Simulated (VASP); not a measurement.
Input of a VASP 6.6.1 run:

Contents of INCAR:

```
PREC     = Accurate       # precision mode
ENCUT    = 520            # plane-wave cutoff, eV
EDIFF    = 1E-6           # SCF threshold, eV
ISMEAR   = 0              # smearing method
SIGMA    = 0.02           # smearing width, eV
LREAL    = Auto         
LASPH    = True           # aspherical terms in the spheres
NELM     = 150            # most SCF steps
ALGO     = Normal         # electronic algorithm
ISIF     = 2              # what is computed and relaxed
LWAVE    = False          # write WAVECAR
LCHARG   = True           # write CHGCAR
ISPIN    = 2              # spin polarisation
MAGMOM   = 0 0 0 0 0 0 0 0 0 0 0 0 0 0 0 0 0 0 0 0 0 0 0 0 0 0 0 0 0 0 0 0 0 0 0 0 0 0 0 0 0 0 0 0 0 0 0 0 0 0 0 0 0 0.15 0 0 0 0 0 0 0 0 0 # initial moments
LORBIT   = 11             # projections on sites
GGA      = PE             # functional
LELF     = True           # ELF
LVHAR    = True         
NBANDS   = 168            # bands
```

KPOINTS

```
regular mesh
0
Gamma
  1 1 1
```

The input POSCAR:

```
Si62P
1.0
   10.8600000000      0.0000000000      0.0000000000
    0.0000000000     10.8600000000      0.0000000000
    0.0000000000      0.0000000000     10.8600000000
Si P
62 1
Direct
    0.4991603131      0.0001128913      0.0008262431
    0.6210388582      0.1273005525      0.1272756906
    0.7497657459      0.2506953959      0.0015669429
    0.8779267035      0.3727371087      0.1261880295
    0.7451657459      0.0032493554      0.2530487109
    0.8757691529      0.1254881215      0.3751733886
    0.0090350829      0.0031971455      0.0097441989
    0.1418629834      0.1210834254      0.1416575506
    0.2525382136      0.2479070902      0.0037744936
    0.3782609576      0.3804314917      0.1198091160
    0.5019897790      0.5083041436     -0.0060300184
    0.6292355433      0.6248790976      0.1265299263
    0.7476339779      0.7517553407     -0.0024052486
    0.8712103131      0.8781755985      0.1236679558
    0.2662980663     -0.0102032228      0.2731573665
    0.4959163904      0.2550069061      0.2480649171
    0.6227657459      0.3725988029      0.3748360037
    0.7515773481      0.4975527624      0.2519639042
    0.8739712707      0.6268477901      0.3751193370
    0.6301635359      0.1212944751      0.6275338858
    0.7476983425      0.2475658379      0.5002247698
    0.8728056169      0.3764551565      0.6230502762
    0.7555867403      0.0030713628      0.7552873849
    0.8834011971      0.1271008287      0.8810144567
   -0.0000781768      0.4994423573     -0.0002024862
    0.1246651934      0.6235389503      0.1251877532
    0.2492158379      0.7487738490     -0.0014275322
    0.3755192449      0.8725682320      0.1255403315
    0.0047290976      0.2481333333      0.2516235727
    0.1332161142      0.3683755064      0.3771039595
    0.2508924494      0.4987926335      0.2496517495
    0.3745836096      0.6248081031      0.3747860958
    0.5004164825      0.7514065378      0.2515516575
    0.6117610497      0.8873574586      0.3780345304
   -0.0000728361     -0.0004822284      0.5002748619
    0.1265555249      0.1252644567      0.6235400552
    0.2628550645      0.2362149171      0.4969094843
    0.3784139963      0.3700245856      0.6219364641
    0.5006758748      0.5006881215      0.4998757827
    0.6233240331      0.6295616943      0.6235039595
    0.7437267035      0.7578460405      0.4979949355
    0.8739409761      0.8757985267      0.6253569982
    0.2476750460      0.0005031308      0.7496678637
    0.3751591160      0.1241543278      0.8743549724
    0.5023190608      0.2461836096      0.7480763352
    0.6259395028      0.3747883057      0.8737385820
    0.7479397790      0.5027238490      0.7488737569
    0.8745428177      0.6248978821      0.8751848066
   -0.0049082873      0.7504061694      0.2451804788
    0.1203492634      0.8688620626      0.3755032228
    0.0020532228      0.4987581031      0.4997380295
    0.1254255985      0.6199015654      0.6299451197
    0.2441872007      0.7452513812      0.4998418048
    0.3651324125      0.8914935543      0.6020815838
    0.0001713628      0.2542325046      0.7485157459
    0.1270275322      0.3725392265      0.8776111418
    0.2533249540      0.4960527624      0.7513263352
    0.3783066298      0.6340673112      0.8651209945
    0.4964196133      0.7669201657      0.7334244936
    0.6231202578      0.8775074586      0.8715364641
   -0.0013129834      0.7496156538      0.7498820442
    0.1239627072      0.8740168508      0.8765588398
    0.4122735727      0.0384481584      0.4377595764
```

Potentials or basis: VASP PAW PBE potentials, release 64 (Si, P).

Run with:

```sh
$ cat potpaw_PBE.64/Si/POTCAR potpaw_PBE.64/P/POTCAR > POTCAR
$ mpirun -np 1 vasp_gam > vasp.out
```

**Question.** Estimate the net moment.

**Answer.** 1.00 μB per cell.

**Question.** Estimate the largest force.

**Answer.** 0.047 eV/Å.

Forces in eV/Å, atoms in the order of the input:
```
Si   0.002  0.002  0.001
Si  -0.005 -0.001  0.001
Si   0.004  0.000 -0.002
Si  -0.006 -0.001 -0.005
Si  -0.003  0.004  0.007
Si   0.003  0.002 -0.002
Si   0.004  0.005 -0.001
Si  -0.002  0.001  0.008
Si   0.003  0.003 -0.003
Si  -0.003  0.003  0.002
Si  -0.001  0.003  0.003
Si   0.000  0.002  0.000
Si  -0.002  0.001 -0.001
Si  -0.002  0.001  0.000
Si   0.007  0.012  0.009
Si   0.009  0.007 -0.014
Si  -0.010 -0.001  0.004
Si   0.003 -0.001  0.008
Si   0.000  0.000  0.003
Si   0.026 -0.008  0.002
Si   0.000  0.000  0.002
Si  -0.004  0.000 -0.007
Si   0.002  0.012  0.004
Si  -0.002 -0.007  0.000
Si   0.003  0.000  0.002
Si   0.001 -0.001 -0.003
Si  -0.003  0.001  0.001
Si   0.012 -0.003 -0.003
Si   0.000  0.006  0.002
Si   0.000 -0.002 -0.016
Si  -0.005  0.001  0.005
Si   0.006  0.000  0.001
Si  -0.012 -0.001  0.005
Si   0.017 -0.003  0.009
Si   0.000 -0.006  0.006
Si  -0.002  0.003 -0.002
Si   0.011 -0.019  0.007
Si   0.000  0.005  0.001
Si   0.002  0.004  0.001
Si   0.002  0.000 -0.001
Si  -0.002  0.000 -0.005
Si   0.000 -0.006  0.000
Si  -0.003  0.002  0.005
Si   0.002 -0.004  0.001
Si  -0.008 -0.001  0.000
Si   0.004 -0.007 -0.007
Si  -0.003  0.003  0.003
Si   0.005 -0.003 -0.002
Si  -0.001 -0.004 -0.001
Si  -0.002  0.001  0.003
Si   0.007  0.002  0.003
Si   0.003  0.004 -0.007
Si  -0.002 -0.002 -0.004
Si  -0.012  0.005 -0.010
Si  -0.002 -0.002  0.001
Si  -0.008  0.001 -0.006
Si   0.004 -0.003  0.003
Si   0.003  0.002  0.003
Si   0.001 -0.004 -0.003
Si  -0.003 -0.006  0.003
Si   0.002  0.001  0.003
Si   0.000 -0.002  0.002
P   -0.042 -0.001 -0.021
```

Caveat: the k points lie up to 0.58 Å⁻¹ apart.

Time and hardware: the PBE single point behind this (63 atoms in its input) took 17 min of wall time on one MPI rank of Intel Xeon 8481C. The host was shared with other jobs, which can slow a run.
